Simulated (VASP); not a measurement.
Mg3Te2O:

```xyz
6
Lattice="4.1000 0.0000 0.0000 0.0000 4.1000 0.0000 0.0000 0.0000 7.3000" Properties=species:S:1:pos:R:3 pbc="T T T"
Mg    0.0000    2.0500    0.0000
Mg    2.0500    0.0000    0.0000
Mg    2.0500    2.0500    3.6500
Te    0.0000    0.0000    5.4750
Te    0.0000    0.0000    1.8250
O     2.0500    2.0500    0.0000
```

| Quantity | Value |
| --- | --- |
| Program | VASP 6.6.1 |
| Task | relaxation of cell and atoms |
| Functional | PBE |
| Potentials or basis | VASP PAW PBE potentials, release 64 (Mg, Te, O) |
| Cutoff | 600 eV |
| k mesh | 3 × 3 × 2 |
| Occupations | gaussian, width 0.15 eV |
| Spin | no spin polarisation |

At the start: pressure 7.8 GPa; volume 20.45 Å³/atom.

**Question.** How do energy, volume and symmetry change on relaxing?

**Answer.** Over 7 steps the energy falls by 167.4 meV/atom and the volume is 22.20 Å³/atom (+8.5 %); space group P4/mmm (No. 123, to 0.1 Å) before and after.

Step by step:
| step | energy change (eV) | largest force (eV/Å) | pressure (GPa) | volume (Å³) |
| --- | --- | --- | --- | --- |
| 1 | 0.0000 | 2.7858 | 7.78 | 122.71 |
| 2 | -0.7802 | 0.5363 | -2.53 | 141.14 |
| 3 | -0.7814 | 0.6027 | -2.24 | 140.32 |
| 4 | -0.9557 | 0.3431 | -1.18 | 136.29 |
| 5 | -0.9998 | 0.1945 | -0.12 | 133.61 |
| 6 | -1.0005 | 0.1719 | 0.07 | 133.19 |
| 7 | -1.0042 | 0.0673 | -0.04 | 133.20 |

Final structure:
```xyz
6
Lattice="4.0708 0.0000 0.0000 0.0000 4.0708 0.0000 0.0000 0.0000 8.0382" Properties=species:S:1:pos:R:3 pbc="T T T"
Mg    0.0000    2.0354    0.0000
Mg    2.0354    4.0708    0.0000
Mg    2.0354    2.0354    4.0191
Te    0.0000    4.0708    5.7922
Te    0.0000    0.0000    2.2460
O     2.0354    2.0354    0.0000
```

Caveat: the k points lie up to 0.51 Å⁻¹ apart in the final cell; the relaxation stopped at a loose force limit of 0.08 eV/Å, so its end isn't a converged minimum.

Run time: the PBE cell relaxation behind this (6 atoms in its input) needed 3.2 min on one MPI rank of Intel Xeon 8481C. The command was `mpirun -np 1 vasp_std > vasp.out`. The host was shared with other jobs.
